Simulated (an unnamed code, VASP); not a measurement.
One calculation of Nb2PdSe5, two programs

```
Nb Pd Se
1.0
     4.25166    0.00000    0.00000
     0.00000    4.25166    0.00000
     0.00000    0.00000    8.19768
Nb Pd Se
2 1 5
Direct
  0.00000 0.00000 0.00000
  0.50000 0.50000 0.50000
  0.00000 0.00000 0.50000
  0.00000 0.50000 0.28403
  0.50000 0.00000 0.71597
  0.50000 0.00000 0.28403
  0.00000 0.50000 0.71597
  0.50000 0.50000 0.00000
```

Change from the starting cell: species swapped into the Al5CuMo2 type (P4/mmm, No. 123).

Alike in both runs: functional PBE; k mesh 3 × 3 × 2; occupations gaussian, width 0.15 eV; no spin polarisation.

The unnamed code relaxed the structure, and its values are those at the end. VASP's run is a single point on that final structure, the one shown.

```csv
,VASP,unnamed code
version,VASP 6.6.1,unnamed code
potentials or method,"VASP PAW PBE potentials, release 64 (Nb_sv, Pd, Se)","scalar-relativistic, plane waves, PAW"
plane-wave cutoff (eV),520,420
valence electrons in the cell,66,124
```

```csv
,VASP,unnamed code,unnamed code less VASP
gap on the k mesh at the Fermi level (eV),none,none,-
pressure (GPa),-0.2,-0.2,+0.02
```

A gap of «none» marks a metal or a gap that the smearing closes. VASP's potentials hold 66 valence electrons a cell and the unnamed code's 124, so a difference there can come from the potentials and not from the codes.

The k mesh is coarse, so the values compare programs but aren't converged.

Time and hardware:

- unnamed code: 34 s of wall time on 1 thread of an Intel Xeon Platinum 8375C (Ice Lake), started by `dft run input.yaml --threads 1 --pin off --max-ram 2560MiB --backend cpu --events-out ev --progress --plain --runs-dir out`.

Each run was timed once on a shared host, so it is rough. The unnamed code's time covers its whole relaxation, of 6 steps. The unnamed code was a development build. These times show the scale of the cost.
